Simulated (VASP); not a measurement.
# Cr in VASP: notebook, part 2 of 2

VASP 6.6.1.

### 5 Single point, PBE (strain +0.080 along x and y, +0.080 along z)

INCAR reads:

```
ALGO = Normal
EDIFF = 1E-6
ENCUT = 520
GGA = PE
ISIF = 2
ISMEAR = 0
LASPH = True
LCHARG = False
LREAL = False
LWAVE = False
NBANDS = 12
NELM = 80
PREC = Accurate
SIGMA = 0.15
```

KPOINTS reads:

```
k-points
0
Gamma
  24 24 24
```

POSCAR reads:

```
Cr
1.0
   -1.5573060000      1.5573060000      1.5573060000
    1.5573060000     -1.5573060000      1.5573060000
    1.5573060000      1.5573060000     -1.5573060000
Cr
1
Direct
    0.0000000000      0.0000000000      0.0000000000
```

Potentials or basis: VASP PAW PBE potentials, release 64 (Cr_pv).

On the command line:

```console
$ cat potpaw_PBE.64/Cr_pv/POTCAR > POTCAR
$ mpirun -np 1 vasp_std > vasp.out
```

OUTCAR:

```text
EDIFF = 1E-6
   ENCUT = 520
   GGA = PE
   ISIF = 2
   ISMEAR = 0
   LASPH = True
   LREAL = False
   NELM = 80
   PREC = Accurate

 ion  position               nearest neighbor table
   1  0.000  0.000  0.000-

  LATTYP: Found a body centered cubic cell.
 ALAT       =     3.1146120000

  Lattice vectors:

 A1 = (  -1.5573060000,   1.5573060000,   1.5573060000)
 A2 = (   1.5573060000,  -1.5573060000,   1.5573060000)
 A3 = (   1.5573060000,   1.5573060000,  -1.5573060000)

Analysis of symmetry for initial positions (statically):
=====================================================================
 Subroutine PRICEL returns:
 Original cell was already a primitive cell.

 Routine SETGRP: Setting up the symmetry group for a
 body centered cubic supercell.

 Subroutine GETGRP returns: Found 48 space group operations
[... 9 lines left out ...]

 Routine SETGRP: Setting up the symmetry group for a
 body centered cubic supercell.

 Subroutine GETGRP returns: Found 48 space group operations
[... 11 lines left out ...]
                                     Primitive cell

  volume of cell :      15.1071

  direct lattice vectors                    reciprocal lattice vectors
    -1.557306000  1.557306000  1.557306000     0.000000000  0.321067279  0.321067279
     1.557306000 -1.557306000  1.557306000     0.321067279  0.000000000  0.321067279
     1.557306000  1.557306000 -1.557306000     0.321067279  0.321067279  0.000000000

  length of vectors
     2.697333115  2.697333115  2.697333115     0.454057700  0.454057700  0.454057700

  position of ions in fractional coordinates (direct lattice)
     0.000000000  0.000000000  0.000000000

  ion indices of the primitive-cell ions
   primitive index   ion index
                 1           1

----------------------------------------------------------------------------------------

 KPOINTS: k-points

Automatic generation of k-mesh.
 Grid dimensions read from file:
 generate k-points for:   24   24   24
[... 88 lines left out ...]
   LORBIT       =      0    0 simple, 1 ext, 2 COOP (PROOUT), +10 PAW based schemes
   GGA     = PE    functional components
   LHFCALC =     F    Hartree Fock is set to
   AEXX    =    0.0000 exact exchange contribution
   IVDW    =     0    specifies the selected vdW correction
   LEPSILON=     F    determine dielectric tensor
   LRPA    =     F    only Hartree local field effects (RPA)
 non-spin polarized calculation
 Gauss-broadening in eV      SIGMA  =   0.15
  energy-cutoff  :      520.00
  volume of cell :       15.11
 maximum number of plane-waves:       420
   NGX =  9   NGY =  9   NGZ =  9

 number of electron      12.0000013 magnetization

 Free energy of the ion-electron system (eV)
  ---------------------------------------------------
  ext. energy  EPLUGINS =         0.00000000
  ---------------------------------------------------
  free energy    TOTEN  =        -8.96978752 eV

  energy without entropy =       -8.95971555  energy(sigma->0) =       -8.96475153

 E-fermi :   7.5644     XC(G=0): -12.1871

 val. band max:        7.5609531332   @ k =  -0.2917   0.2917   0.2917
 cond. band min:       7.5676062241   @ k =  -0.2917   0.3333   0.1667
 fundamental gap:      0.0066530910
 Fermi energy:         7.5644246866

 k-point     1 :       0.0000    0.0000    0.0000
  band No.  band energies     occupation
      1     -35.4355      2.00000
      2     -35.4355      2.00000
      3     -35.4355      2.00000
      4       0.7629      2.00000
      5       6.9330      2.00000
      6       6.9330      2.00000
      7       6.9330      2.00000
      8       8.3790      0.00000
      9       8.3790      0.00000
     10      14.5864      0.00000
     11      27.7603      0.00000
     12      27.7603      0.00000
[... 331 lines left out ...]
 k-point    24 :       0.4583    0.0417    0.0000
  band No.  band energies     occupation
      1     -35.8093      2.00000
      2     -35.5626      2.00000
      3     -35.4382      2.00000
      4       4.3402      2.00000
      5       5.8924      2.00000
      6       7.9752      0.00011
      7       8.3365      0.00000
      8       8.7075      0.00000
      9       9.6191      0.00000
     10      14.5257      0.00000
     11      14.8529      0.00000
     12      22.5790      0.00000

 [... further k-points ...]

------------------------ aborting loop because EDIFF is reached ----------------------------------------

  FORCE on cell =-STRESS in cart. coord.  units (eV):
  Direction    XX          YY          ZZ          XY          YZ          ZX
  --------------------------------------------------------------------------------------
  -------------------------------------------------------------------------------------
  Total       -3.6511417     -3.6511417     -3.6511417      0.0000000     -0.0000000     -0.0000000
  in kB     -387.2196645   -387.2196645   -387.2196645      0.0000000     -0.0000000     -0.0000000
  external PRESSURE =    -387.2196645 kB  Pullay stress =       0.0000000 kB

 VOLUME and BASIS-vectors are now :
 -----------------------------------------------------------------------------
  energy-cutoff  :      520.00
  volume of cell :       15.11
      direct lattice vectors                 reciprocal lattice vectors
    -1.557306000  1.557306000  1.557306000     0.000000000  0.321067279  0.321067279
     1.557306000 -1.557306000  1.557306000     0.321067279  0.000000000  0.321067279
     1.557306000  1.557306000 -1.557306000     0.321067279  0.321067279  0.000000000

 POSITION                                       TOTAL-FORCE (eV/Angst)
 -----------------------------------------------------------------------------------
      0.00000      0.00000      0.00000         0.000000     -0.000000     -0.000000
 -----------------------------------------------------------------------------------
    total drift:                                0.000000     -0.000000      0.000000

  FREE ENERGIE OF THE ION-ELECTRON SYSTEM (eV)
  ---------------------------------------------------
  free  energy   TOTEN  =        -8.9697875231 eV

  energy  without entropy=       -8.9597155466  energy(sigma->0) =       -8.96475153
```

OSZICAR:

```text
N       E                     dE             d eps       ncg     rms          rms(c)
DAV:   1     0.846831430992E+02    0.84683E+02   -0.71155E+03  9944   0.113E+03
DAV:   2    -0.948584486452E+01   -0.94169E+02   -0.90802E+02 10048   0.293E+02
DAV:   3    -0.109361086794E+02   -0.14503E+01   -0.14384E+01 11428   0.436E+01
DAV:   4    -0.109452714482E+02   -0.91628E-02   -0.91625E-02 10716   0.352E+00
DAV:   5    -0.109454010378E+02   -0.12959E-03   -0.12959E-03 11212   0.388E-01    0.106E+01
DAV:   6    -0.904746267586E+01    0.18979E+01   -0.73911E+00 10376   0.408E+01    0.269E+00
DAV:   7    -0.898069533189E+01    0.66767E-01   -0.34546E-01 10096   0.890E+00    0.127E+00
DAV:   8    -0.897110823876E+01    0.95871E-02   -0.13490E-02 10888   0.155E+00    0.390E-01
DAV:   9    -0.896978937458E+01    0.13189E-02   -0.42996E-03 10124   0.106E+00    0.408E-02
DAV:  10    -0.896979049507E+01   -0.11205E-05   -0.54207E-05 10872   0.852E-02    0.584E-03
DAV:  11    -0.896978753302E+01    0.29621E-05   -0.19482E-06 10352   0.216E-02    0.189E-03
DAV:  12    -0.896978752308E+01    0.99392E-08   -0.19941E-08  5140   0.197E-03
   1 F= -.89697875E+01 E0= -.89647515E+01  d E =-.100720E-01
```

stdout:

```text
POSCAR found type information on POSCAR Cr
 POSCAR found :  1 types and       1 ions
 scaLAPACK will be used
 LDA part: xc-table for (Slater+PW92), standard interpolation
 POSCAR, INCAR and KPOINTS ok, starting setup
 FFT: planning ... GRIDC
 FFT: planning ... GRID_SOFT
 FFT: planning ... GRID
 WAVECAR not read
 entering main loop
```

Wall time 21 s (1 thread of Intel Xeon 6975P-C (Granite Rapids), shared host); peak memory 0.18 GiB.

Results:

| Property | Result |
| --- | --- |
| Free energy | -8.9698 eV |
| Pressure | -38.7 GPa |
| Band gap on the k mesh | zero (band 6 reaches 9.22 eV, above the bottom of band 7 at 6.93 eV) |

Caveat: the cell differs from its parent crystal (strain +0.080 along x and y, +0.080 along z); the run has no spin polarisation.

### 6 Single point, PBE (strain -0.040 along x and y, +0.000 along z)

INCAR reads:

```
SYSTEM = Cr
PREC = Accurate
ENCUT = 520
EDIFF = 1E-6
ISMEAR = 0
SIGMA = 0.15
LREAL = .False.
LASPH = .True.
NELM = 60
ALGO = Fast
ISIF = 2
LWAVE = .False.
LCHARG = .True.
GGA = PE
LELF = .True.
LVHAR = .True.
NBANDS = 12
```

KPOINTS reads:

```
Automatic mesh
0
Gamma
  24 24 24
  0 0 0
```

POSCAR reads:

```
Cr
1.0
   -1.3842720000      1.3842720000      1.4419500000
    1.3842720000     -1.3842720000      1.4419500000
    1.3842720000      1.3842720000     -1.4419500000
Cr
1
Direct
    0.0000000000      0.0000000000      0.0000000000
```

Potentials or basis: VASP PAW PBE potentials, release 64 (Cr_pv).

On the command line:

```console
$ cat potpaw_PBE.64/Cr_pv/POTCAR > POTCAR
$ mpirun -np 1 vasp_std > vasp.out
```

It took 45 s on 1 thread of Intel Xeon 6975P-C (Granite Rapids), shared host; peak memory 0.24 GiB.

The run converged. Its results:

- Free energy: -9.4883 eV
- Pressure: 12.5 GPa
- Band gap on the k mesh: zero (band 6 reaches 14.16 eV, above the bottom of band 7 at 10.84 eV)

Stress tensor (GPa, compression positive):
```
17.65  0.00  0.00
 0.00 17.65  0.00
 0.00  0.00  2.32
```

Levels at points of the mesh, in eV from the Fermi level:
| k point | band 3 | band 4 | band 5 | band 6 | band 7 | band 8 | band 9 | band 10 |
| --- | --- | --- | --- | --- | --- | --- | --- | --- |
| (0.00, 0.00, 0.00) | -42.68 | -8.03 | -1.09 | -1.09 | -0.75 | 0.99 | 1.35 | 7.12 |
| (0.50, 0.00, 0.00) | -42.69 | -4.66 | -2.49 | 0.98 | 1.09 | 1.57 | 2.97 | 7.11 |
| (0.50, 0.50, 0.00) | -42.71 | -4.71 | -2.91 | 1.44 | 1.48 | 1.68 | 3.03 | 7.11 |
| (0.50, 0.50, 0.50) | -43.36 | -4.68 | -4.54 | 2.53 | 2.61 | 2.61 | 7.11 | 10.00 |

Caveat: the cell differs from its parent crystal (strain -0.040 along x and y, +0.000 along z); the run has no spin polarisation. Spin polarisation is off, so any magnetic state and its effect on volume and gap are missing.

### 7 Summary

| cell | gap on the mesh (eV) | pressure (GPa) |
| --- | --- | --- |
| a = 2.298 Å, angles 109.5°, 1 atom | none | 85.3 |
| a = 2.398 Å, angles 109.5°, 1 atom | none | 25.7 |
| a = 2.597 Å, angles 109.5°, 1 atom | none | -28.8 |
| a = 2.697 Å, angles 109.5°, 1 atom | none | -38.7 |
| a = 2.431 Å, angles 110.6, 110.6, 107.3°, 1 atom | none | 12.5 |

Alike in all rows: task single point; level PBE; potentials or basis VASP PAW PBE potentials, release 64 (Cr_pv); no spin polarisation; k mesh 24 × 24 × 24; cutoff (eV) 520; smearing gaussian 0.15 eV.

Caveats: the run has no spin polarisation.

Absolute energies hang on the potentials; compare differences alone.
